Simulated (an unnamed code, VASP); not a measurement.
**Al4Ru3 in VASP and in the unnamed code**

File POSCAR:

```
Al4Ru3
1.0
    5.9753828895      0.0000000000      0.0000000000
    0.0000000000      5.9753828895      0.0000000000
    0.0000000000      0.0000000000      2.9672310736
Al Ru
4 3
Direct
    0.2520050397      0.2520050397      0.5000000000
    0.7479949603      0.7479949603      0.5000000000
    0.7479949603      0.2520050397      0.5000000000
    0.2520050397      0.7479949603      0.5000000000
    0.5000000000      0.0000000000      0.0000000000
    0.0000000000      0.5000000000      0.0000000000
    0.5000000000      0.5000000000      0.0000000000
```

File INCAR.step1:

```
PREC = Accurate ; ENCUT = 550
ISMEAR = 0 ; SIGMA = 0.1
LREAL = False ; LASPH = True
NELM = 120 ; NBANDS = 36
GGA = PE ; ALGO = Normal
EDIFF = 1E-5 ; LWAVE = True
LCHARG = False ; GGA_COMPAT = False
```

The input INCAR.step2:

```
PREC = Accurate ; ENCUT = 550
EDIFF = 1E-6 ; ISMEAR = 0
SIGMA = 0.1 ; LREAL = False
LASPH = True ; NELM = 120
ALGO = Normal ; ISIF = 2
LWAVE = False ; LCHARG = False
METAGGA = R2SCAN ; LMIXTAU = True
NBANDS = 36 ; ISTART = 1
GGA_COMPAT = False
```

Contents of KPOINTS:

```
regular mesh
0
Gamma
  6 6 10
```

Input for the unnamed code:

```yaml
crystal:
  lattice:
    - [5.9753828895, 0.0, 0.0]
    - [0.0, 5.9753828895, 0.0]
    - [0.0, 0.0, 2.9672310736]
  atoms:
    - { symbol: Al, position: [0.2520050397, 0.2520050397, 0.5] }
    - { symbol: Al, position: [0.7479949603, 0.7479949603, 0.5] }
    - { symbol: Al, position: [0.7479949603, 0.2520050397, 0.5] }
    - { symbol: Al, position: [0.2520050397, 0.7479949603, 0.5] }
    - { symbol: Ru, position: [0.5, 0.0, 0.0] }
    - { symbol: Ru, position: [0.0, 0.5, 0.0] }
    - { symbol: Ru, position: [0.5, 0.5, 0.0] }
basis:
  ecutwfc: 500
kpoints:
  mp_grid: { grid: [6, 6, 10] }
hamiltonian:
  xc: r2scan
scf:
  occupations: { method: gaussian, width: 0.1 }
output:
  forces: true
  stress: true
  eigenvalues: true
```

Alike in both runs: task single point; functional r2SCAN; k mesh 6 × 6 × 10; occupations gaussian, width 0.1 eV; no spin polarisation.

```csv
,VASP,unnamed code
version,VASP 6.6.1,unnamed code
potentials or method,"VASP PAW PBE potentials, release 64 (Al, Ru_pv)","scalar-relativistic, plane waves, PAW"
plane-wave cutoff (eV),550,500
valence electrons in the cell,54,60
```

The unnamed code gave:

| Property | Result |
| --- | --- |
| gap on the k mesh at the Fermi level (eV) | none |
| pressure (GPa) | -3.5 |
| traceless stress, the component that is largest in VASP (GPa) | -0.16 |
| rms of the force components (eV/Å) | 0.106 |

Problem. What did VASP give for the same quantities?

Solution. gap on the k mesh at the Fermi level (eV): none; pressure (GPa): -3.5; traceless stress, the component that is largest in VASP (GPa): -0.13; rms of the force components (eV/Å): 0.102.

VASP's potentials were made for PBE, not for r2SCAN. Atom by atom the forces differ by 0.004 eV/Å (rms over components). A gap of «none» marks a metal or a gap that the smearing closes. VASP's potentials hold 54 valence electrons a cell and the unnamed code's 60, so a difference there can come from the potentials and not from the codes.

Run times:

|  | VASP | unnamed code |
| --- | --- | --- |
| wall time | not given | 56 s |
| run on | 1 core | 1 thread |
| processor | virtual AMD Turin | AMD EPYC 7R43 (Zen 3) |
| launch command | `mpirun -np 1 vasp_std > vasp.out` | `dft run input.yaml --threads 1 --pin off --max-ram 2560MiB --backend cpu --events-out ev --progress --plain --runs-dir out` |

Each run was timed once on a shared host, so it is rough. A time includes anything else that the run computed. The unnamed code was a development build.
